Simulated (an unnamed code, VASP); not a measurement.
RbSrSi2 in VASP and in the unnamed code

```
Rb Sr Si
1.0
     4.26211    0.00000    0.00000
     0.00000    4.26211    0.00000
     0.00000    0.00000    4.48573
Rb Sr Si
1 1 2
Direct
  0.00000 0.00000 0.50000
  0.00000 0.00000 0.00000
  0.50000 0.50000 0.25478
  0.50000 0.50000 0.74522
```

Alike in both runs: task relaxation of cell and atoms; functional PBE; k mesh 4 × 4 × 4; occupations gaussian, width 0.1 eV; no spin polarisation.

```csv
,VASP,unnamed code
version,VASP 6.6.1,unnamed code
potentials or method,"VASP PAW PBE potentials, release 64 (Rb_sv, Sr_sv, Si), cutoff 600 eV","scalar-relativistic, plane waves, PAW"
valence electrons in the cell,27,27
```

|  | VASP | unnamed code | unnamed code less VASP |
| --- | --- | --- | --- |
| gap on the k mesh at the Fermi level, each at its own relaxed structure (eV) | none | none | - |
| relaxed volume (Å³/atom) | 35.50 | 35.73 | +0.228 |
| relaxed cell length with the largest relative difference (Å) | 7.575 | 7.628 | +0.0534 |

A gap of «none» marks a metal or a gap that the smearing closes.

The k mesh is coarse, so the values compare programs but aren't converged. Noted on VASP's run: the volume moved by over 15 %.

Cost of the runs:

|  | VASP | unnamed code |
| --- | --- | --- |
| wall time | not given | 56 s |
| run on | 1 core | 1 thread |
| processor | AMD EPYC 7R13 (Zen 3) | Intel Xeon Platinum 8488C (Sapphire Rapids) |
| launch command | `mpirun -np 1 vasp_std > vasp.out` | `dft run input.yaml --threads 1 --pin off --max-ram 2048MiB --backend cpu --events-out ev --progress --plain --runs-dir out` |

Each time is that of a single run on a host shared with other jobs, which can slow it. The unnamed code's time covers its whole relaxation, of 19 steps. The unnamed code was a development build.
